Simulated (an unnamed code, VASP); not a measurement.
## Two plane-wave programs on WS2

POSCAR

```
WS2
1.0
    3.0849016993      0.0000000000      0.0000000000
   -1.5424508496      2.7542301441      0.0000000000
    0.0000000000      0.0000000000     30.8325707176
W S
1 2
Direct
    0.3343900997      0.6687801993      0.2918991116
    0.6661382835      0.3322765670      0.3430066921
    0.6661382835      0.3322765670      0.2407915311
```

The input INCAR.step1:

```
SYSTEM = WS2
PREC     = Accurate       ! precision mode
ENCUT    = 520            ! plane-wave cutoff, eV
EDIFF    = 1E-5           ! SCF threshold, eV
ISMEAR   = 0              ! smearing method
SIGMA    = 0.01           ! smearing width, eV
LREAL    = .FALSE.        ! projectors in reciprocal space
LASPH    = .TRUE.         ! aspherical terms in the spheres
NELM     = 60             ! most SCF steps
ALGO     = Normal         ! electronic algorithm
ISIF     = 2              ! what is computed and relaxed
LWAVE    = .TRUE.         ! write WAVECAR
LCHARG   = .FALSE.        ! write CHGCAR
LDIPOL   = .TRUE.       
IDIPOL   = 3            
DIPOL    = 0.5 0.5 0.292
NBANDS   = 20             ! bands
GGA      = PE             ! functional
```

The input INCAR.step2:

```
SYSTEM = WS2
PREC     = Accurate       ! precision mode
ENCUT    = 520            ! plane-wave cutoff, eV
EDIFF    = 1E-7           ! SCF threshold, eV
ISMEAR   = 0              ! smearing method
SIGMA    = 0.01           ! smearing width, eV
LREAL    = .FALSE.        ! projectors in reciprocal space
LASPH    = .TRUE.         ! aspherical terms in the spheres
NELM     = 60             ! most SCF steps
ALGO     = Normal         ! electronic algorithm
ISIF     = 2              ! what is computed and relaxed
LWAVE    = .FALSE.        ! write WAVECAR
LCHARG   = .FALSE.        ! write CHGCAR
LDIPOL   = .TRUE.       
IDIPOL   = 3            
DIPOL    = 0.5 0.5 0.292
GGA      = PE             ! functional
LHFCALC  = .TRUE.         ! exact exchange
HFSCREEN = 0.2079         ! screening, 1/A
PRECFOCK = Normal       
NBANDS   = 20             ! bands
ISTART   = 1
```

File KPOINTS:

```
regular mesh
0
G
  6 6 1
  0 0 0
```

Input for the unnamed code:

```yaml
crystal:
  lattice:
    - [3.0849016993, 0.0, 0.0]
    - [-1.5424508496, 2.7542301441, 0.0]
    - [0.0, 0.0, 30.8325707176]
  atoms:
    - { symbol: W, position: [0.3343900997, 0.6687801993, 0.2918991116] }
    - { symbol: S, position: [0.6661382835, 0.332276567, 0.3430066921] }
    - { symbol: S, position: [0.6661382835, 0.332276567, 0.2407915311] }
  periodic: [true, true, false]
kpoints:
  mp_grid: { grid: [6, 6, 1] }
  band_path:
    path:
      - [0.0, 0.0, 0.0]
      - [0.5, 0.0, 0.0]
      - [0.3333333333, 0.3333333333, 0.0]
      - [0.328125, 0.335938, 0.0]
      - [0.335938, -0.169271, 0.0]
    npoints: 1
hamiltonian:
  xc: hse06
scf:
  occupations: { method: fixed }
  n_extra_bands: 4
output:
  forces: true
  stress: true
  eigenvalues: true
```

Change from the starting cell: uniaxial_x strain -3.0%.

Alike in both runs: task single point; functional HSE06; k mesh 6 × 6 × 1; no spin polarisation.

|  | VASP | unnamed code |
| --- | --- | --- |
| version | VASP 6.6.1 | unnamed code |
| potentials or method | VASP PAW PBE potentials, release 64 (W_sv, S) | plane waves, PAW |
| plane-wave cutoff (eV) | 520 | 420 |
| occupations | gaussian, width 0.01 eV | fixed |
| valence electrons in the cell | 26 | 26 |

```csv
,VASP,unnamed code,unnamed code less VASP
gap on the k mesh at the Fermi level (eV),2.53,2.54,+0.003
rms of the force components (eV/Å),0.122,0.096,-0.0267
```

Atom by atom the forces differ by 0.027 eV/Å (rms over components). The unnamed code's warnings: stress exchange threshold loose, stress scf threshold loose.

Spin-orbit coupling is off throughout.

Time and hardware:

- unnamed code: 23 s of wall time on 1 NVIDIA H100 GPU, with 2 threads of an AMD EPYC 7R13 (Zen 3).

Each time is that of a single run on a shared host, so it is rough. A run may also have computed things that aren't shown. The unnamed code was a development build.
